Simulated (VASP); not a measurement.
Write the native input for VASP 6.6.1 that does the following.

```yaml
Task: single point
Functional: PBE
Potentials_or_basis: VASP PAW PBE potentials, release 64 (Ti_sv, Si, Mo_sv)
Cutoff: 500 eV
k_mesh: 5 × 5 × 2
Occupations: gaussian, width 0.2 eV
Spin: no spin polarisation
Dipole_correction: no
Further_INCAR_settings: ALGO = Normal; EDIFF = 1e-06; NBANDS = 48
```

The structure of Ti5SiMo lies in POSCAR:

```
Ti5SiMo
1.0
    5.2595235484      0.0000000000      0.0000000000
   -2.6297617742      4.5548810047      0.0000000000
    0.0000000000      0.0000000000      4.8496329867
Ti Si Mo
5 1 1
Direct
    0.4999338005      0.0000000000      0.5000000000
    0.0000000000      0.4999338005      0.5000000000
    0.5000661995      0.5000661995      0.5000000000
    0.3333333333      0.6666666667      0.0000000000
    0.6666666667      0.3333333333      0.0000000000
    0.0000000000      0.0000000000      0.5000000000
    0.0000000000      0.0000000000      0.0000000000
```

The cell was generated, and may not be a known phase.

These files were run (other wordings do the same):

INCAR

```
PREC = Accurate
ENCUT = 500
EDIFF = 1E-6
ISMEAR = 0
SIGMA = 0.2
LREAL = F
LASPH = T
NELM = 120
ALGO = Normal
ISIF = 2
LWAVE = F
LCHARG = F
GGA = PE
NBANDS = 48
GGA_COMPAT = F
```

KPOINTS

```
Automatic mesh
0
Gamma
  5 5 2
```

Potentials or basis: VASP PAW PBE potentials, release 64 (Ti_sv, Si, Mo_sv).

Launch:

```console
$ cat potpaw_PBE.64/Ti_sv/POTCAR potpaw_PBE.64/Si/POTCAR potpaw_PBE.64/Mo_sv/POTCAR > POTCAR
$ mpirun -np 1 vasp_std > vasp.out
```

It gave:

The pressure is -0.3 GPa and the largest force is 0.004 eV/Å. The band gap on the k mesh is zero (bands 39 and 40 overlap by 0.22 eV).

Caveat: the k points lie up to 0.65 Å⁻¹ apart.

Wall time 74 s on 1 thread of Intel(R) Xeon(R) Processor (Emerald Rapids), with other jobs on the host, peak memory 0.25 GiB.
